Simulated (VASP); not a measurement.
Runs of VASP 6.6.1 on ThS. The structure is that of space group P6_3/mmc (No. 194), or close to it. The cells are those of the table. 

```tsv
task	cell	k mesh	cutoff (eV)	gap on the mesh (eV)	pressure (GPa)
single point	a = 3.627, b = 3.627, c = 7.888 Å, angles 90.0, 90.0, 120.0°, 4 atoms	6 × 6 × 4	520	none	0.1
relaxation of shape and atoms at fixed volume	relaxed from a = 3.663, b = 3.663, c = 7.837 Å, angles 90.0, 90.0, 120.0°, 4 atoms	6 × 6 × 4	600	none	-1.2
relaxation of shape and atoms at fixed volume	relaxed from a = 3.605, b = 3.605, c = 7.839 Å, angles 90.0, 90.0, 120.0°, 4 atoms	10 × 10 × 4	600	none	2.6
single point	a = 3.648, b = 3.648, c = 7.901 Å, angles 90.0, 90.0, 120.0°, 4 atoms	6 × 6 × 4	520	none	(a)
relaxation of shape and atoms at fixed volume	relaxed from a = 3.632, b = 3.632, c = 7.867 Å, angles 90.0, 90.0, 120.0°, 4 atoms	6 × 6 × 4	600	none	0.2
```

Alike in all rows: level LDA; potentials or basis VASP PAW LDA potentials, release 64 (Th, S); no spin polarisation; smearing gaussian 0.05 eV.

Fill in the values left out.

(a) -1.3.

Caveats: spin-orbit coupling is left out, which moves the levels of the heavy elements.

A k mesh can miss the band edges, and the runs leave out spin-orbit coupling on Th.

A gap of «none» marks levels without a gap at the run's occupations.

Wall time of the runs with 4 atoms in the input: LDA single point (2 runs), 39 to 42 s each; LDA cell relaxation (3 runs), 75 s to 2.3 min each. They ran on one MPI rank of Intel Xeon 6975P-C (Granite Rapids) or Intel Xeon Platinum 8559C (Emerald Rapids). Launch command: `mpirun -np 1 vasp_std > vasp.out`. This isn't a like-for-like benchmark. The hosts were shared, so the times are rough.
